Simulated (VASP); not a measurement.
# Be2CdTe3 (P3m1) in VASP: a series of runs, part 2 of 2

VASP 6.6.1.

### 4 Single point, PBE

This run uses another cell than the first one, of 30.29 Å³/atom.

File INCAR:

```
SYSTEM = Be2CdTe3
  PREC = Accurate
  ENCUT = 600
  EDIFF = 1E-6
  ISMEAR = 0
  SIGMA = 0.2
  LREAL = .False.
  LASPH = .True.
  NELM = 120
  ALGO = Normal
  ISIF = 2
  LWAVE = .False.
  LCHARG = .True.
  GGA = PE
  LELF = .True.
  LVHAR = .True.
  NBANDS = 26
  GGA_COMPAT = .False.
```

File KPOINTS:

```
regular mesh
0
Gamma
  3 3 3
  0 0 0
```

File POSCAR:

```
Be2CdTe3
1.0
    6.6324032234      0.0000000031      0.0000000000
   -3.3162016144      5.7438296781      0.0000000000
    0.0000000000      0.0000000000      4.7711181208
Be Cd Te
2 1 3
Direct
    0.0000000000      0.0000000000      0.4929480662
    0.6666666667      0.3333333333      0.2605319286
    0.6666666667      0.3333333333     -0.2406451852
    0.1708318239      0.8291681761      0.2262774235
    0.1708318239      0.3416636477      0.2262774235
    0.6583363523      0.8291681761      0.2262774235
```

Potentials or basis: VASP PAW PBE potentials, release 64 (Be, Cd, Te).

On the command line:

```bash
$ cat potpaw_PBE.64/Be/POTCAR potpaw_PBE.64/Cd/POTCAR potpaw_PBE.64/Te/POTCAR > POTCAR
$ mpirun -np 1 vasp_std > vasp.out
```

OUTCAR:

```text
SYSTEM = Be2CdTe3
   PREC = Accurate
   ENCUT = 600
   EDIFF = 1E-6
   ISMEAR = 0
   LREAL = .False.
   LASPH = .True.
   NELM = 120
   ISIF = 2
   GGA = PE

 ion  position               nearest neighbor table
   1  0.000  0.000  0.493-   6 2.34   5 2.34   4 2.34
   2  0.667  0.333  0.261-   3 2.38   3 2.39
   3  0.667  0.333  0.759-   2 2.38   2 2.39
   4  0.171  0.829  0.226-   1 2.34   6 3.23   5 3.23   6 3.40   5 3.40
   5  0.171  0.342  0.226-   1 2.34   6 3.23   4 3.23   6 3.40   4 3.40
   6  0.658  0.829  0.226-   1 2.34   4 3.23   5 3.23   4 3.40   5 3.40

  LATTYP: Found a hexagonal cell.
 ALAT       =     6.6324032234
 C/A-ratio  =     0.7193649059

  Lattice vectors:

 A1 = (   6.6324032234,   0.0000000031,   0.0000000000)
 A2 = (  -3.3162016144,   5.7438296781,   0.0000000000)
 A3 = (   0.0000000000,   0.0000000000,   4.7711181208)

Analysis of symmetry for initial positions (statically):
=====================================================================
 Subroutine PRICEL returns:
 Original cell was already a primitive cell.

[... 163 lines left out ...]
 cond. band min:       2.9821568911   @ k =   0.3333   0.0000   0.3333
 fundamental gap:      0.0738453807
 Fermi energy:         2.9368886428

 k-point     1 :       0.0000    0.0000    0.0000
  band No.  band energies     occupation
      1      -9.1633      2.00000
      2      -6.8812      2.00000
      3      -6.8812      2.00000
      4      -5.4949      2.00000
      5      -5.1153      2.00000
      6      -5.1153      2.00000
[... 192 lines left out ...]
     25       8.0287      0.00000
     26       8.7851      0.00000

------------------------ aborting loop because EDIFF is reached ----------------------------------------

  FORCE on cell =-STRESS in cart. coord.  units (eV):
  Direction    XX          YY          ZZ          XY          YZ          ZX
  --------------------------------------------------------------------------------------
  -------------------------------------------------------------------------------------
  Total        0.1399703      0.1399703      0.0685926     -0.0000000      0.0000000      0.0000000
  in kB        1.2338259      1.2338259      0.6046378     -0.0000000      0.0000000      0.0000000
  external PRESSURE =       1.0240966 kB  Pullay stress =       0.0000000 kB

 VOLUME and BASIS-vectors are now :
 -----------------------------------------------------------------------------
  energy-cutoff  :      600.00
  volume of cell :      181.76
      direct lattice vectors                 reciprocal lattice vectors
     6.632403223  0.000000003  0.000000000     0.150774910  0.087049935  0.000000000
    -3.316201614  5.743829678  0.000000000    -0.000000000  0.174099870  0.000000000
     0.000000000  0.000000000  4.771118121     0.000000000  0.000000000  0.209594475

 POSITION                                       TOTAL-FORCE (eV/Angst)
 -----------------------------------------------------------------------------------
      0.00000      0.00000      2.35191        -0.000000     -0.000000      0.048767
      3.31620      1.91461      1.24303        -0.000000     -0.000000     -0.027178
      3.31620      1.91461      3.62297        -0.000000     -0.000000     -0.018737
     -1.61666      4.76260      1.07960         0.030383     -0.017542     -0.000951
     -0.00000      1.96246      1.07960        -0.000000      0.035084     -0.000951
      1.61666      4.76260      1.07960        -0.030383     -0.017542     -0.000951
 -----------------------------------------------------------------------------------
    total drift:                               -0.000000      0.000000     -0.000493

  FREE ENERGIE OF THE ION-ELECTRON SYSTEM (eV)
  ---------------------------------------------------
  free  energy   TOTEN  =       -14.3632479244 eV

  energy  without entropy=      -14.2739799488  energy(sigma->0) =      -14.31861394
```

It took 48 s on 1 thread of Intel Xeon 8481C, shared host; peak memory 0.35 GiB.

What came out:

* Free energy: -14.3632 eV
* Pressure: 0.1 GPa
* Largest force: 0.049 eV/Å
* Band gap on the k mesh: zero (bands 17 and 18 overlap by 1.68 eV)

Forces in eV/Å, atoms in the order of the input:
```
Be   0.000  0.000  0.049
Be   0.000  0.000 -0.027
Cd   0.000  0.000 -0.019
Te   0.030 -0.018 -0.001
Te   0.000  0.035 -0.001
Te  -0.030 -0.018 -0.001
```

Caveat: the k points lie up to 0.44 Å⁻¹ apart, too coarse for converged energies and pressures of a metal; spin-orbit coupling is left out, which moves the levels of the heavy elements.

### 5 Relaxation of cell and atoms, PBE

File INCAR:

```
PREC     = Accurate       # precision mode
ENCUT    = 600            # plane-wave cutoff, eV
EDIFF    = 1E-7           # SCF threshold, eV
ISMEAR   = 0              # smearing method
SIGMA    = 0.02           # smearing width, eV
LREAL    = F              # projectors in reciprocal space
LASPH    = T              # aspherical terms in the spheres
NELM     = 120            # most SCF steps
ALGO     = Normal         # electronic algorithm
ISIF     = 3              # what is computed and relaxed
LWAVE    = F              # write WAVECAR
LCHARG   = F              # write CHGCAR
GGA      = PE             # functional
IBRION   = 2              # ionic algorithm
NSW      = 100            # ionic steps
EDIFFG   = -0.01          # ionic threshold
GGA_COMPAT= F            
NELMIN   = 4
```

File KPOINTS:

```
Automatic mesh
0
Gamma
  6 6 4
```

File POSCAR:

```
Be2CdTe3
1.0
    4.2043318473      0.0000000000      0.0000000000
   -2.1021659237      3.6410581857      0.0000000000
    0.0000000000      0.0000000000     10.5205112195
Be Cd Te
2 1 3
Direct
    0.6666666667      0.3333333333      0.6522202502
    0.3333333333      0.6666666667      0.3480389642
    0.0000000000      0.0000000000      0.0099555771
    0.6666666667      0.3333333333      0.8829575405
    0.0000000000      0.0000000000      0.2762970910
    0.3333333333      0.6666666667      0.5805305770
```

On the command line:

```bash
$ cat potpaw_PBE.64/Be/POTCAR potpaw_PBE.64/Cd/POTCAR potpaw_PBE.64/Te/POTCAR > POTCAR
$ mpirun -np 1 vasp_std > vasp.out
```

It took 10 min on 1 thread of Oxide Virtual Turin-like, shared host; peak memory 0.37 GiB.

Results (log left out):

- Free energy: -19.5312 eV
- Relaxed volume: 26.90 Å³/atom
- Relaxed cell: a = 4.204 Å, b = 4.204 Å, c = 10.548 Å, α = 90.00°, β = 90.00°, γ = 120.00°
- Space group after relaxing (to 0.1 Å): P3m1 (No. 156)
- Energy gained by relaxing: 0.1 meV/atom
- Ionic steps: 5
- Pressure after relaxing: 0.0 GPa
- Largest force after relaxing: 0.009 eV/Å
- Band gap on the k mesh: 1.50 eV (least direct gap 1.54 eV)

Forces in eV/Å, atoms in the order of the input:
```
Be   0.000  0.000  0.004
Be   0.000  0.000  0.006
Cd   0.000  0.000  0.000
Te   0.000  0.000 -0.009
Te   0.000  0.000 -0.002
Te   0.000  0.000  0.000
```

Step by step:
| step | energy change (eV) | largest force (eV/Å) | pressure (GPa) | volume (Å³) |
| --- | --- | --- | --- | --- |
| 1 | 0.0000 | 0.0656 | 0.12 | 161.05 |
| 2 | -0.0006 | 0.0197 | -0.03 | 161.54 |
| 3 | -0.0006 | 0.0196 | -0.03 | 161.53 |
| 4 | -0.0007 | 0.0105 | 0.00 | 161.44 |
| 5 | -0.0007 | 0.0088 | 0.01 | 161.41 |

Final structure:
```yaml
crystal:
  lattice:
    - [4.20363, 0.00000, 0.00000]
    - [-2.10182, 3.64045, 0.00000]
    - [0.00000, 0.00000, 10.54759]
  atoms:
    - { symbol: Be, position: [0.66667, 0.33333, 0.65240] }
    - { symbol: Be, position: [0.33333, 0.66667, 0.34804] }
    - { symbol: Cd, position: [0.00000, 0.00000, 0.00957] }
    - { symbol: Te, position: [0.66667, 0.33333, 0.88286] }
    - { symbol: Te, position: [0.00000, 0.00000, 0.27670] }
    - { symbol: Te, position: [0.33333, 0.66667, 0.58043] }
```

Levels at points of the mesh, in eV from the valence-band top:
| k point | band 15 | band 16 | band 17 | band 18 | band 19 | band 20 |
| --- | --- | --- | --- | --- | --- | --- |
| (0.00, 0.00, 0.00) | -0.75 | 0.00 | 0.00 | 1.54 | 1.88 | 2.29 |
| (0.50, 0.00, 0.00) | -2.49 | -2.14 | -1.09 | 1.50 | 1.99 | 2.51 |
| (0.00, 0.00, 0.50) | -1.16 | -0.07 | -0.07 | 1.87 | 2.18 | 2.72 |
| (0.50, 0.00, 0.50) | -2.29 | -1.57 | -0.95 | 1.70 | 1.78 | 2.56 |

Caveat: spin-orbit coupling is left out, which moves the levels of the heavy elements. A k mesh can miss the band edges.

### 6 Summary

```csv
task,cell,k mesh,smearing,gap on the mesh (eV),pressure (GPa),largest force (eV/Å)
single point,"a = 4.204, b = 4.204, c = 10.521 Å, angles 90.0, 90.0, 120.0°, 6 atoms, atomic positions A",6 × 6 × 2,gaussian 0.1 eV,1.50,0.1,0.06
single point,"a = 4.204, b = 4.204, c = 10.521 Å, angles 90.0, 90.0, 120.0°, 6 atoms, atomic positions A",5 × 5 × 2,gaussian 0.2 eV,1.56,0.2,0.07
single point,"a = 6.632, b = 6.632, c = 4.771 Å, angles 90.0, 90.0, 120.0°, 6 atoms, atomic positions B",3 × 3 × 3,gaussian 0.2 eV,none,0.1,0.05
relaxation of cell and atoms,"relaxed from a = 4.204, b = 4.204, c = 10.521 Å, angles 90.0, 90.0, 120.0°, 6 atoms, atomic positions A",6 × 6 × 4,gaussian 0.02 eV,1.50,0.0,0.01
```

Alike in all rows: level PBE; potentials or basis VASP PAW PBE potentials, release 64 (Be, Cd, Te); no spin polarisation; cutoff (eV) 600.

Caveats: some runs use coarse meshes; spin-orbit coupling is left out, which moves the levels of the heavy elements.

Total energies depend on the potentials used, so only differences within one code and one set of settings carry meaning.

The gap in the log of VASP goes by the Fermi energy; the results here count the filled bands.